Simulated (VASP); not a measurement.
# MgO2 (R-3m) in VASP: further runs

The runs below take MgO2 through single point, with r2SCAN.

All numbers are computed with VASP 6.6.1; they aren't measurements. Logs are shortened: lines on timing, memory, paths and dates and some standing lists are left out, and cuts for length are marked.

### 1 The cell of the first run

Symmetry: R-3m, No. 166, trigonal system. Conventional cell: a = 3.306 Å, b = 3.306 Å, c = 10.796 Å, α = 90.00°, β = 90.00°, γ = 120.00°. Within 2.9 Å of Mg (site symmetry -3m) lie 6 O at 2.17 Å. Within 2.0 Å of O (site symmetry 3m) lie 1 O at 1.54 Å.

### 2 Single point, r2SCAN (strain +0.030 along x and y, +0.030 along z)

File POSCAR:

```
MgO2
1.0
    1.6529038465      0.9543044807      3.5987982411
   -1.6529038465      0.9543044807      3.5987982411
    0.0000000000     -1.9086089614      3.5987982411
Mg O
1 2
Direct
    0.0000000000      0.0000000000      0.0000000000
    0.4287860000      0.4287860000      0.4287860000
    0.5712140000      0.5712140000      0.5712140000
```

File INCAR.step1:

```
SYSTEM = MgO2
PREC = Accurate ; ENCUT = 920
ISMEAR = 0 ; SIGMA = 0.05
LREAL = .FALSE. ; LASPH = .TRUE.
NELM = 120 ; NBANDS = 18
GGA = PE ; ALGO = Normal
EDIFF = 1E-5 ; LWAVE = .TRUE.
LCHARG = .FALSE. ; GGA_COMPAT = .FALSE.
```

File INCAR.step2:

```
SYSTEM = MgO2
PREC = Accurate ; ENCUT = 920
EDIFF = 1E-6 ; ISMEAR = 0
SIGMA = 0.05 ; LREAL = .FALSE.
LASPH = .TRUE. ; NELM = 120
ALGO = Normal ; ISIF = 2
LWAVE = .FALSE. ; LCHARG = .FALSE.
METAGGA = R2SCAN ; LMIXTAU = .TRUE.
NBANDS = 18 ; ISTART = 1
GGA_COMPAT = .FALSE.
```

File KPOINTS:

```
Automatic mesh
0
G
  12 12 12
  0 0 0
```

Potentials or basis: VASP PAW PBE potentials, release 64 (Mg_sv, O).

The run is started by

```sh
$ cat potpaw_PBE.64/Mg_sv/POTCAR potpaw_PBE.64/O/POTCAR > POTCAR
$ cp INCAR.step1 INCAR
$ mpirun -np 1 vasp_std > vasp.out
$ cp INCAR.step2 INCAR
$ mpirun -np 1 vasp_std > vasp.out
```

OUTCAR:

```text
SYSTEM = MgO2
   PREC = Accurate
   ENCUT = 920
   EDIFF = 1E-6
   ISMEAR = 0
   LREAL = .FALSE.
   LASPH = .TRUE.
   NELM = 120
   ISIF = 2
   METAGGA = R2SCAN
   ISTART = 1

 ion  position               nearest neighbor table
   1  0.000  0.000  0.000-
   2  0.429  0.429  0.429-   3 1.54
   3  0.571  0.571  0.571-   2 1.54

  LATTYP: Found a trigonal (rhomboedric) cell.
 ALAT       =     4.0735901792
 COS(alpha) =     0.6707160928

  Lattice vectors:

 A1 = (   1.6529038465,   0.9543044807,   3.5987982411)
 A2 = (  -1.6529038465,   0.9543044807,   3.5987982411)
 A3 = (   0.0000000000,  -1.9086089614,   3.5987982411)

Analysis of symmetry for initial positions (statically):
=====================================================================
 Subroutine PRICEL returns:
 Original cell was already a primitive cell.

 Routine SETGRP: Setting up the symmetry group for a
 trigonal (rhombohedral) supercell.

 Subroutine GETGRP returns: Found 12 space group operations
 (whereof 12 operations were pure point group operations)
 out of a pool of 12 trial point group operations.

The static configuration has the point symmetry D_3d.

Analysis of symmetry for dynamics (positions and initial velocities):
=====================================================================
 Subroutine PRICEL returns:
 Original cell was already a primitive cell.

 Routine SETGRP: Setting up the symmetry group for a
 trigonal (rhombohedral) supercell.

 Subroutine GETGRP returns: Found 12 space group operations
 (whereof 12 operations were pure point group operations)
 out of a pool of 12 trial point group operations.

The dynamic configuration has the point symmetry D_3d.

 Subroutine INISYM returns: Found 12 space group operations
 (whereof 12 operations are pure point group operations),
 and found     1 'primitive' translations

----------------------------------------------------------------------------------------

                                     Primitive cell

  volume of cell :      34.0599

  direct lattice vectors                    reciprocal lattice vectors
     1.652903847  0.954304481  3.598798241     0.302497935  0.174647264  0.092623512
    -1.652903847  0.954304481  3.598798241    -0.302497935  0.174647264  0.092623512
     0.000000000 -1.908608961  3.598798241     0.000000000 -0.349294528  0.092623512

  length of vectors
     4.073590179  4.073590179  4.073590179     0.361366549  0.361366549  0.361366549

  position of ions in fractional coordinates (direct lattice)
     0.000000000  0.000000000  0.000000000
     0.428786000  0.428786000  0.428786000
     0.571214000  0.571214000  0.571214000

  ion indices of the primitive-cell ions
   primitive index   ion index
                 1           1
                 2           2
                 3           3

----------------------------------------------------------------------------------------

 KPOINTS: Automatic mesh

Automatic generation of k-mesh.
 Grid dimensions read from file:
 generate k-points for:   12   12   12

 Generating k-lattice:

  Cartesian coordinates                     Fractional coordinates (reciprocal lattice)
     0.025208161  0.014553939  0.007718626     0.083333333  0.000000000  0.000000000
    -0.025208161  0.014553939  0.007718626     0.000000000  0.083333333  0.000000000
     0.000000000 -0.029107877  0.007718626     0.000000000  0.000000000  0.083333333

  Length of vectors
     0.030113879  0.030113879  0.030113879

  Shift w.r.t. Gamma in fractional coordinates (k-lattice)
     0.000000000  0.000000000  0.000000000

 Subroutine IBZKPT returns following result:
 ===========================================

 Found    189 irreducible k-points:

 Following reciprocal coordinates:
            Coordinates               Weight
  0.000000  0.000000  0.000000      1.000000
  0.083333  0.000000  0.000000      6.000000
  0.166667  0.000000  0.000000      6.000000
  0.250000  0.000000  0.000000      6.000000
  0.333333  0.000000 -0.000000      6.000000
  0.416667  0.000000  0.000000      6.000000
[... 16 lines left out ...]
  0.500000  0.166667  0.000000     12.000000
 -0.416667  0.166667 -0.000000     12.000000
 [... further k-points ...]
   k-points           NKPTS =    189   k-points in BZ     NKDIM =    189   number of bands    NBANDS=     18
   number of dos      NEDOS =    301   number of ions     NIONS =      3
   total plane-waves  NPLWV =  64000
   dimension x,y,z NGX =    40 NGY =   40 NGZ =   40
   dimension x,y,z NGXF=    80 NGYF=   80 NGZF=   80
   ions per type =               1   2
   NGX,Y,Z   is equivalent  to a cutoff of  16.32, 16.32, 16.32 a.u.
   NGXF,Y,Z  is equivalent  to a cutoff of  32.65, 32.65, 32.65 a.u.
 SYSTEM =  MgO2
   PREC   = accura    normal or accurate (medium, high low for compatibility)
   ISTART =      1    job   : 0-new  1-cont  2-samecut
   ICHARG =      0    charge: 1-file 2-atom 10-const
   ISPIN  =      1    spin polarized calculation?
   LNONCOLLINEAR =      F non collinear calculations
   LSORBIT =      F    spin-orbit coupling
   LASPH  =      T    aspherical Exc in radial PAW
   ENCUT  =  920.0 eV  67.62 Ry    8.22 a.u.  10.07 10.07 10.07*2*pi/ulx,y,z
   NELM   =    120;   NELMIN=  2; NELMDL=  0     # of ELM steps
   EDIFF  = 0.1E-05   stopping-criterion for ELM
   LREAL  =      F    real-space projection
   EDIFFG = 0.1E-04   stopping-criterion for IOM
   NSW    =      0    number of steps for IOM
   IBRION =     -1    ionic relax: 0-MD 1-quasi-New 2-CG
   NFREE  =      0    steps in history (QN), initial steepest desc. (CG)
   ISIF   =      2    stress and relaxation
   ISYM   =      2    0-nonsym 1-usesym 2-fastsym
   POTIM  = 0.5000    time-step for ionic-motion
   TEBEG  =    0.0;   TEEND  =   0.0 temperature during run
   PSTRESS=    0.0 pullay stress
   NELECT =      22.0000    total number of electrons
   NUPDOWN=      -1.0000    fix difference up-down
   EMIN   =  10.00;   EMAX   =-10.00  energy-range for DOS
   EFERMI =   0.00;   METHOD = LEGACY
   ISMEAR =     0;   SIGMA  =   0.05  broadening in eV -4-tet -1-fermi 0-gaus
   EFERMI_NEDOS =   21; number of points for ismear=-14 and -15
   IALGO  =     38    algorithm
   IMIX   =      4    mixing-type and parameters
     AMIX     =   0.40;   BMIX     =  1.00
     AMIX_MAG =   1.60;   BMIX_MAG =  1.00
  volume/ion in A,a.u.               =      11.35        76.62
  Fermi-wavevector in a.u.,A,eV,Ry     =   1.415146  2.674238 27.247552  2.002639
  Thomas-Fermi vector in A             =   2.536615
   LORBIT       =      0    0 simple, 1 ext, 2 COOP (PROOUT), +10 PAW based schemes
   METAGGA = R2SCAN    functional components
   LHFCALC =     F    Hartree Fock is set to
   AEXX    =    0.0000 exact exchange contribution
   IVDW    =     0    specifies the selected vdW correction
   LEPSILON=     F    determine dielectric tensor
   LRPA    =     F    only Hartree local field effects (RPA)
 non-spin polarized calculation
 Gauss-broadening in eV      SIGMA  =   0.05
  energy-cutoff  :      920.00
  volume of cell :       34.06
 maximum number of plane-waves:      2184
   NGX = 21   NGY = 21   NGZ = 21

 number of electron      22.0000005 magnetization

 Free energy of the ion-electron system (eV)
  ---------------------------------------------------
  ext. energy  EPLUGINS =         0.00000000
  ---------------------------------------------------
  free energy    TOTEN  =       -21.38849188 eV

  energy without entropy =      -21.38849188  energy(sigma->0) =      -21.38849188

 E-fermi :   1.6013     XC(G=0): -10.5542

 val. band max:        1.3454885610   @ k =   0.5000   0.5000   0.5000
 cond. band min:       3.7637944562   @ k =   0.5000   0.5000   0.5000
 fundamental gap:      2.4183058952
 Fermi energy:         1.6013069522

 k-point     1 :       0.0000    0.0000    0.0000
  band No.  band energies     occupation
      1     -75.0996      2.00000
      2     -40.2255      2.00000
      3     -40.1989      2.00000
      4     -40.1989      2.00000
      5     -20.1249      2.00000
      6     -14.0717      2.00000
[... 10 lines left out ...]
     17      16.8321      0.00000
     18      18.2648      0.00000

 k-point     2 :       0.0833    0.0000    0.0000
  band No.  band energies     occupation
      1     -75.0995      2.00000
      2     -40.2253      2.00000
      3     -40.2004      2.00000
      4     -40.1993      2.00000
      5     -20.0980      2.00000
      6     -14.0869      2.00000
[... 10 lines left out ...]
     17      17.0135      0.00000
     18      17.9554      0.00000

 k-point     3 :       0.1667    0.0000    0.0000
  band No.  band energies     occupation
      1     -75.0992      2.00000
      2     -40.2247      2.00000
      3     -40.2044      2.00000
      4     -40.2001      2.00000
      5     -20.0235      2.00000
      6     -14.1289      2.00000
[... 10 lines left out ...]
     17      17.2466      0.00000
     18      17.5390      0.00000

 k-point     4 :       0.2500    0.0000    0.0000
  band No.  band energies     occupation
      1     -75.0990      2.00000
      2     -40.2240      2.00000
      3     -40.2097      2.00000
      4     -40.2012      2.00000
      5     -19.9191      2.00000
      6     -14.1871      2.00000
[... 375 lines left out ...]
      4     -40.2049      2.00000
      5     -19.7335      2.00000
      6     -14.3935      2.00000
[... 10 lines left out ...]
     17      17.1513      0.00000
     18      18.7967      0.00000

 k-point    23 :       0.5000    0.1667    0.0000
  band No.  band energies     occupation
      1     -75.0984      2.00000
      2     -40.2227      2.00000
      3     -40.2175      2.00000
      4     -40.2064      2.00000
      5     -19.6769      2.00000
      6     -14.3883      2.00000
[... 10 lines left out ...]
     17      16.7051      0.00000
     18      18.9732      0.00000

 k-point    24 :      -0.4167    0.1667   -0.0000
  band No.  band energies     occupation
      1     -75.0983      2.00000
      2     -40.2225      2.00000
      3     -40.2184      2.00000
      4     -40.2069      2.00000
      5     -19.6689      2.00000
      6     -14.3471      2.00000
[... 10 lines left out ...]
     17      16.4157      0.00000
     18      18.9496      0.00000

 [... further k-points ...]

------------------------ aborting loop because EDIFF is reached ----------------------------------------

  FORCE on cell =-STRESS in cart. coord.  units (eV):
  Direction    XX          YY          ZZ          XY          YZ          ZX
  --------------------------------------------------------------------------------------
  -------------------------------------------------------------------------------------
  Total       -2.4938492     -2.4938492     -3.8671890      0.0000000      0.0000000      0.0000000
  in kB     -117.3106595   -117.3106595   -181.9125556      0.0000000      0.0000000      0.0000000
  external PRESSURE =    -138.8446249 kB  Pullay stress =       0.0000000 kB

 VOLUME and BASIS-vectors are now :
 -----------------------------------------------------------------------------
  energy-cutoff  :      920.00
  volume of cell :       34.06
      direct lattice vectors                 reciprocal lattice vectors
     1.652903847  0.954304481  3.598798241     0.302497935  0.174647264  0.092623512
    -1.652903847  0.954304481  3.598798241    -0.302497935  0.174647264  0.092623512
     0.000000000 -1.908608961  3.598798241     0.000000000 -0.349294528  0.092623512

 POSITION                                       TOTAL-FORCE (eV/Angst)
 -----------------------------------------------------------------------------------
      0.00000      0.00000      0.00000         0.000000     -0.000000      0.000000
      0.00000      0.00000      4.62934         0.000000      0.000000      0.434109
      0.00000      0.00000      6.16705         0.000000      0.000000     -0.434109
 -----------------------------------------------------------------------------------
    total drift:                                0.000000     -0.000000      0.000000

  FREE ENERGIE OF THE ION-ELECTRON SYSTEM (eV)
  ---------------------------------------------------
  free  energy   TOTEN  =       -21.3884918764 eV

  energy  without entropy=      -21.3884918764  energy(sigma->0) =      -21.38849188
```

It took 9.8 min on 1 thread of AMD EPYC 9R45 (Zen 5), shared host; peak memory 0.39 GiB.

Results:

- Free energy: -21.3885 eV
- Pressure: -13.9 GPa
- Largest force: 0.434 eV/Å
- Band gap on the k mesh: 2.42 eV

Forces on the atoms (eV/Å):
```
Mg   0.000  0.000  0.000
O    0.000  0.000  0.434
O    0.000  0.000 -0.434
```

Stress tensor (GPa, compression positive):
```
-11.73   0.00   0.00
  0.00 -11.73   0.00
  0.00   0.00 -18.19
```

Caveat: the cell differs from its parent crystal (strain +0.030 along x and y, +0.030 along z); the stress differs along the axes, from -18 to -12 GPa; the PAW data sets were made with another functional, which shifts forces and pressure a little.

### 3 Single point, r2SCAN (strain +0.030 along x and y, +0.000 along z)

File POSCAR:

```
MgO2
1.0
    1.6529038465      0.9543044807      3.4939788749
   -1.6529038465      0.9543044807      3.4939788749
    0.0000000000     -1.9086089614      3.4939788749
Mg O
1 2
Direct
    0.0000000000      0.0000000000      0.0000000000
    0.4287860000      0.4287860000      0.4287860000
    0.5712140000      0.5712140000      0.5712140000
```

File INCAR.step1:

```
SYSTEM = MgO2
ALGO = Normal
EDIFF = 1E-5
ENCUT = 920
GGA = PE
GGA_COMPAT = .False.
ISMEAR = 0
LASPH = .True.
LCHARG = .False.
LREAL = .False.
LWAVE = .True.
NBANDS = 18
NELM = 120
PREC = Accurate
SIGMA = 0.05
```

File INCAR.step2:

```
SYSTEM = MgO2
ALGO = Normal
EDIFF = 1E-6
ENCUT = 920
GGA_COMPAT = .False.
ISIF = 2
ISMEAR = 0
ISTART = 1
LASPH = .True.
LCHARG = .True.
LELF = .True.
LMIXTAU = .True.
LREAL = .False.
LVHAR = .True.
LWAVE = .False.
METAGGA = R2SCAN
NBANDS = 18
NELM = 120
PREC = Accurate
SIGMA = 0.05
```

File KPOINTS:

```
k-points
0
Gamma
  12 12 12
  0 0 0
```

Potentials or basis: VASP PAW PBE potentials, release 64 (Mg_sv, O).

The run is started by

```sh
$ cat potpaw_PBE.64/Mg_sv/POTCAR potpaw_PBE.64/O/POTCAR > POTCAR
$ cp INCAR.step1 INCAR
$ mpirun -np 1 vasp_std > vasp.out
$ cp INCAR.step2 INCAR
$ mpirun -np 1 vasp_std > vasp.out
```

Wall time 12 min (1 thread of AMD EPYC 9R45 (Zen 5), shared host); peak memory 0.39 GiB.

It converged, with:

```yaml
Free_energy: -21.4617 eV
Pressure: -9.6 GPa
Largest_force: 0.304 eV/Å
Band_gap_on_the_k_mesh: 2.99 eV
```

Forces on the atoms (eV/Å):
```
Mg   0.000  0.000  0.000
O    0.000  0.000 -0.304
O    0.000  0.000  0.304
```

Stress tensor (GPa, compression positive):
```
-11.81   0.00   0.00
  0.00 -11.81   0.00
  0.00   0.00  -5.29
```

Levels at points of the mesh, in eV from the valence-band top:
```tsv
k point	band 9	band 10	band 11	band 12	band 13	band 14
(0.00, 0.00, 0.00)	-3.46	-0.79	-0.79	4.78	5.59	12.84
(0.50, 0.00, 0.00)	-3.73	-1.22	-0.95	4.94	8.94	10.34
(0.50, 0.50, 0.00)	-4.42	-1.96	-0.08	4.26	8.18	11.15
(0.50, 0.50, 0.50)	-3.97	0.00	0.00	2.99	5.31	9.95
```

Caveat: the cell differs from its parent crystal (strain +0.030 along x and y, +0.000 along z); the stress differs along the axes, from -12 to -5 GPa; the PAW data sets were made with another functional, which shifts forces and pressure a little. A k mesh can miss the band edges.

(Part 1 of 2 ends here.)
